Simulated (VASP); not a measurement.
A run of VASP 6.6.1 is set up as follows.

Contents of INCAR:

```
SYSTEM = O
PREC = Accurate
ENCUT = 600
EDIFF = 1E-6
ISMEAR = 0
SIGMA = 0.1
LREAL = .False.
LASPH = .True.
NELM = 200
ALGO = Normal
ISIF = 2
LWAVE = .False.
LCHARG = .True.
ISPIN = 2
MAGMOM = 0 1
LORBIT = 11
GGA = PE
LELF = .True.
LVHAR = .True.
NELECT = 11.9
NBANDS = 17
GGA_COMPAT = .False.
```

KPOINTS

```
Automatic mesh
0
Gamma
  5 5 5
  0 0 0
```

File POSCAR:

```
O
1.0
    0.0000000000      2.1708564400      2.1708564400
    2.1708564400      0.0000000000      2.1708564400
    2.1708564400      2.1708564400      0.0000000000
O
2
Direct
    0.2500000000      0.2500000000      0.2500000000
    0.0000000000      0.0000000000      0.0000000000
```

Potentials or basis: VASP PAW PBE potentials, release 64 (O).

Launch:

```console
$ cat potpaw_PBE.64/O/POTCAR > POTCAR
$ mpirun -np 1 vasp_std > vasp.out
```

Problem. What does it give for the site moments?

Solution. O +0.18 μB.

Problem. What does it give for the net moment?

Solution. 0.42 μB per cell.

Caveat: the k points lie up to 0.50 Å⁻¹ apart; a moment this small can come from the mesh or the smearing.

Time and hardware: the PBE single point behind this (2 atoms in its input) took 9.9 s (wall time) on one MPI rank of Intel Xeon Platinum 8488C (Sapphire Rapids). The host was shared with other jobs, which can slow a run.
